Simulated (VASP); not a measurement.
A run of VASP 6.6.1 is set up as follows.

INCAR

```
PREC = Accurate
ENCUT = 600
EDIFF = 1E-7
ISMEAR = 0
SIGMA = 0.2
LREAL = False
LASPH = True
NELM = 120
ALGO = Normal
ISIF = 3
LWAVE = False
LCHARG = False
GGA = PE
IBRION = 2
NSW = 36
EDIFFG = -0.08
GGA_COMPAT = False
NELMIN = 4
```

File KPOINTS:

```
Automatic mesh
0
Gamma
  4 4 3
```

File POSCAR:

```
Mg2Si3N
1.0
    4.8893598600      0.0000000000      0.0000000000
   -2.4446799300      4.2343098500      0.0000000000
    0.0000000000      0.0000000000      5.0018455000
Mg Si N
2 3 1
Direct
    0.3333333300      0.6666666700      0.3402468800
    0.6666666700      0.3333333300      0.5513934200
    0.5124971000      0.4875029000      0.2390020500
    0.5124971000      0.0249942100      0.2390020500
    0.9750057900      0.4875029000      0.2390020500
    0.3333333300      0.6666666700      0.8540089900
```

Potentials or basis: VASP PAW PBE potentials, release 64 (Mg, Si, N).

Launch:

```bash
$ cat potpaw_PBE.64/Mg/POTCAR potpaw_PBE.64/Si/POTCAR potpaw_PBE.64/N/POTCAR > POTCAR
$ mpirun -np 1 vasp_std > vasp.out
```

Question: Predict the relaxed volume.

Answer: 20.45 Å³/atom.

Question: Estimate the band gap on the k mesh.

Answer: Zero (an odd number of electrons rules out a gap without spin polarisation).

Stress tensor (GPa, compression positive):
```
-0.02  0.00  0.00
 0.00 -0.02  0.00
 0.00  0.00  0.21
```

Caveat: the k points lie up to 0.41 Å⁻¹ apart in the final cell, too coarse for converged energies and pressures of a metal; the volume moved by over 15 % at a fixed basis, so the end points are rough; an odd number of electrons without spin polarisation forces a metal; a magnetic or distorted state may lie lower.

Timing: the PBE cell relaxation behind this (6 atoms in its input) took 13 min of wall time on one MPI rank of Intel Xeon 8481C. The host was shared with other jobs, which can slow a run.
